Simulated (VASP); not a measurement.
Wanted: the native input for a VASP 6.6.1 run.

```yaml
Task: single point
Functional: PBE
Potentials_or_basis: VASP PAW PBE potentials, release 64 (Zn)
Cutoff: 520 eV
k_mesh: 18 × 18 × 8
Occupations: fermi-dirac, width 0.03 eV
Spin: no spin polarisation
Dipole_correction: no
Further_INCAR_settings: ALGO = Normal; EDIFF = 1e-06; NBANDS = 19
```

The structure of Zn lies in POSCAR:

```
Zn
1.0
    2.6103991554      0.0000000000      0.0000000000
   -1.3051995777      2.2606719826      0.0000000000
    0.0000000000      0.0000000000      4.8457186040
Zn
2
Direct
    0.3333333333      0.6666666667      0.2500000000
    0.6666666667      0.3333333333      0.7500000000
```

The input as run:

INCAR

```
PREC = Accurate ; ENCUT = 520
EDIFF = 1E-6 ; ISMEAR = -1
SIGMA = 0.03 ; LREAL = False
LASPH = True ; NELM = 80
ALGO = Normal ; ISIF = 2
LWAVE = False ; LCHARG = False
GGA = PE ; NBANDS = 19
```

KPOINTS

```
Automatic mesh
0
Gamma
  18 18 8
```

Potentials or basis: VASP PAW PBE potentials, release 64 (Zn).

The run is started by

```console
$ cat potpaw_PBE.64/Zn/POTCAR > POTCAR
$ mpirun -np 1 vasp_std > vasp.out
```

It gave:

```json
{"Pressure": "5.4 GPa", "Band gap on the k mesh": "zero (bands 12 and 13 overlap by 4.65 eV)"}
```

Caveat: the cell stands under pressure.

Wall time 63 s on 1 thread of Intel(R) Xeon(R) Platinum 8259CL CPU @ 2.50GHz (Skylake/Cascade Lake), with other jobs on the host, peak memory 0.2 GiB.
